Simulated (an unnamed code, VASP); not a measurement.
Two plane-wave programs on LiP2

```
Li P
1.0
    -1.86374    2.49835    2.88625
     1.86374   -2.49835    2.88625
     1.86374    2.49835   -2.88625
Li P
1 2
Direct
  0.00000 0.00000 0.00000
  0.67492 0.17492 0.50000
  0.32508 0.82508 0.50000
```

Alike in both runs: functional PBE; k mesh 16 × 16 × 16; occupations gaussian, width 0.1 eV; no spin polarisation.

The unnamed code relaxed the structure, and its values are those at the end. VASP's run is a single point on that final structure, the one shown.

```csv
,VASP,unnamed code
version,VASP 6.6.1,unnamed code
potentials or method,"VASP PAW PBE potentials, release 64 (Li_sv, P)","scalar-relativistic, plane waves, PAW"
plane-wave cutoff (eV),520,420
valence electrons in the cell,13,13
```

|  | VASP | unnamed code | unnamed code less VASP |
| --- | --- | --- | --- |
| gap on the k mesh at the Fermi level (eV) | none | none | - |
| rms of the force components (eV/Å) | 0.035 | 0.002 | -0.0331 |

A gap of «none» marks a metal or a gap that the smearing closes. The functional is the same, so the differences come from potentials, cutoffs and numerics.

Noted on VASP's run: the cutoff is under 1.25 times that of the potentials, so the pressure is a little rough.

Cost of the runs:

|  | unnamed code | VASP |
| --- | --- | --- |
| wall time | 124 s | not given |
| run on | 1 thread | 1 core |
| processor | Arm Neoverse V1 | AMD EPYC 7R43 (Zen 3) |
| launch command | `dft run input.yaml --threads 1 --pin off --max-ram 2560MiB --backend cpu --events-out ev --progress --plain --runs-dir out` | `mpirun -np 1 vasp_std > vasp.out` |

Each time is that of a single run on a shared host, so it is rough. The unnamed code's time covers its whole relaxation, of 4 steps. The unnamed code was a development build. These times show the scale of the cost.
